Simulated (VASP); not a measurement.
The system is Co3AuC.

```
Au C Co
1.0
     3.84168    0.00000    0.00000
     0.00000    3.84168    0.00000
     0.00000    0.00000    3.84168
Au C Co
1 1 3
Direct
  0.00000 0.00000 0.00000
  0.50000 0.50000 0.50000
  0.50000 0.50000 0.00000
  0.50000 0.00000 0.50000
  0.00000 0.50000 0.50000
```

Base run:

- Program: VASP 6.6.1
- Functional: PBE
- Potentials or basis: VASP PAW PBE potentials, release 64 (Au, C, Co)
- Cutoff: 520 eV
- k mesh: 10 × 10 × 10
- Occupations: gaussian, width 0.1 eV
- Spin: no spin polarisation

Its results: band gap on the k mesh zero (bands 21 and 22 overlap by 0.26 eV); pressure -5.1 GPa.

Q: The run is repeated on the same cell with these changes: functional from PBE to r2SCAN. What comes out?

A: Band gap on the k mesh zero (bands 21 and 22 overlap by 0.24 eV); pressure -10.4 GPa.

Caveats: the cell stands under tension; spin-orbit coupling is left out, which moves the levels of the heavy elements; the run has no spin polarisation; the PAW data sets were made with another functional, which shifts forces and pressure a little (at least some runs).

Wall-clock times with 5 atoms in the input: PBE single point, 46 s; r2SCAN single point, 2.6 min. They ran on one MPI rank of AMD EPYC 9R45 (Zen 5). Launch command: `mpirun -np 1 vasp_std > vasp.out`. This isn't a like-for-like benchmark. The hosts were shared with other jobs.
